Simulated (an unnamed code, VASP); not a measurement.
AlNi in VASP and in the unnamed code

Contents of INCAR:

```
SYSTEM = AlNi
  PREC = Accurate
  ENCUT = 520
  EDIFF = 1E-6
  ISMEAR = 0
  SIGMA = 0.15
  LREAL = .FALSE.
  LASPH = .TRUE.
  NELM = 60
  ALGO = Fast
  ISIF = 2
  LWAVE = .FALSE.
  LCHARG = .TRUE.
  GGA = PS
  LELF = .TRUE.
  LVHAR = .TRUE.
  NBANDS = 14
```

KPOINTS

```
Automatic mesh
0
G
  16 16 16
  0 0 0
```

File POSCAR:

```
AlNi
1.0
    2.8618233745      0.0000000000      0.0000000000
    0.0000000000      2.8618233745      0.0000000000
    0.0000000000      0.0000000000      2.8618233745
Al Ni
1 1
Direct
   -0.0265564957      0.0000000000      0.0000000000
    0.5122081036      0.5000000000      0.5000000000
```

Input for the unnamed code:

```yaml
crystal:
  lattice:
    - [2.8618233745, 0.0, 0.0]
    - [0.0, 2.8618233745, 0.0]
    - [0.0, 0.0, 2.8618233745]
  atoms:
    - { symbol: Al, position: [-0.0265564957, 0.0, 0.0] }
    - { symbol: Ni, position: [0.5122081036, 0.5, 0.5] }
basis:
  ecutwfc: 520.0
kpoints:
  mp_grid: { grid: [16, 16, 16] }
hamiltonian:
  xc: pbesol
  pseudopotentials: { kind: paw, paw: { folder: soft_1 } }
scf:
  occupations: { method: gaussian, width: 0.15 }
output:
  forces: true
  stress: true
  eigenvalues: true
```

Change from the starting cell: mode 4 frozen in at -0.076 Å and mode 5 at +0.000 Å (largest displacements).

Alike in both runs: task single point; functional PBEsol; k mesh 16 × 16 × 16; occupations gaussian, width 0.15 eV; no spin polarisation.

```csv
,VASP,unnamed code
version,VASP 6.6.1,unnamed code
potentials or method,"VASP PAW PBE potentials, release 64 (Al, Ni)","scalar-relativistic, plane waves, PAW"
plane-wave cutoff (eV),520,520
valence electrons in the cell,13,21
```

The unnamed code gave:

| Quantity | Value |
| --- | --- |
| gap on the k mesh at the Fermi level (eV) | none |
| pressure (GPa) | 0.9 |
| traceless stress, the component that is largest in VASP (GPa) | -0.44 |
| rms of the force components (eV/Å) | 0.398 |

Question: Estimate VASP's values.

Answer: gap on the k mesh at the Fermi level (eV): none; pressure (GPa): 1.1; traceless stress, the component that is largest in VASP (GPa): -0.44; rms of the force components (eV/Å): 0.401.

VASP's potentials were made for PBE, not for PBEsol, and the unnamed code warns of the same on its side. Atom by atom the forces differ by 0.003 eV/Å (rms over components). A gap of «none» marks a metal or a gap that the smearing closes. VASP's potentials hold 13 valence electrons a cell and the unnamed code's 21, so a difference there can come from the potentials and not from the codes.

Run times:

- unnamed code: 18 s of wall time on 2 threads of an Arm Neoverse N1, started by `dft run input.yaml --threads 2 --pin off --max-ram 4096MiB --backend cpu --events-out ev --progress --plain --runs-dir out`.

Each run was timed once on a shared host, so it is rough. A run may also have computed things that aren't shown. The unnamed code was a development build.
